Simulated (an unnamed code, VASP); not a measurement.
## BaF2: VASP beside the unnamed code

INCAR

```
SYSTEM = BaF2
  PREC = Accurate
  ENCUT = 1350
  EDIFF = 1E-6
  ISMEAR = 0
  SIGMA = 0.02
  LREAL = .FALSE.
  LASPH = .TRUE.
  NELM = 120
  ALGO = Normal
  ISIF = 2
  LWAVE = .FALSE.
  LCHARG = .FALSE.
  GGA = PE
  NBANDS = 19
  GGA_COMPAT = .FALSE.
```

The input KPOINTS:

```
Automatic mesh
0
G
  6 6 6
  0 0 0
```

The input POSCAR:

```
BaF2
1.0
    0.0000000000      3.0592483521      3.0592483521
    3.0592483521      0.0000000000      3.0592483521
    3.0592483521      3.0592483521      0.0000000000
Ba F
1 2
Direct
    0.0000000000      0.0000000000      0.0000000000
    0.2500000000      0.2500000000      0.2500000000
    0.7500000000      0.7500000000      0.7500000000
```

Input for the unnamed code:

```yaml
crystal:
  lattice:
    - [0.0, 3.0592483521, 3.0592483521]
    - [3.0592483521, 0.0, 3.0592483521]
    - [3.0592483521, 3.0592483521, 0.0]
  atoms:
    - { symbol: Ba, position: [0.0, 0.0, 0.0] }
    - { symbol: F, position: [0.25, 0.25, 0.25] }
    - { symbol: F, position: [0.75, 0.75, 0.75] }
basis:
  ecutwfc: 420
kpoints:
  mp_grid: { grid: [6, 6, 6] }
hamiltonian:
  xc: pbe
scf:
  occupations: { method: gaussian, width: 0.02 }
output:
  forces: true
  stress: true
  eigenvalues: true
```

Alike in both runs: task single point; functional PBE; k mesh 6 × 6 × 6; occupations gaussian, width 0.02 eV; no spin polarisation.

|  | VASP | unnamed code |
| --- | --- | --- |
| version | VASP 6.6.1 | unnamed code |
| potentials or method | VASP PAW PBE potentials, release 64 (Ba_sv, F_h) | scalar-relativistic, plane waves, PAW |
| plane-wave cutoff (eV) | 1350 | 420 |
| valence electrons in the cell | 24 | 24 |

```csv
,VASP,unnamed code,unnamed code less VASP
gap on the k mesh at the Fermi level (eV),6.96,7.04,+0.074
least direct gap on the mesh (eV),7.04,7.13,+0.087
pressure (GPa),5.0,3.9,-1.16
```

Neither program's run includes spin-orbit coupling.

Time and hardware:

- unnamed code: 1.1 s of wall time on 1 thread (processor not recorded), started by `dft run input.yaml --threads 1 --pin off --max-ram 2560MiB --backend cpu --events-out ev --progress --plain --runs-dir out`.

Each run was timed once on a shared host, so it is rough. A time includes anything else that the run computed. The unnamed code was a development build.
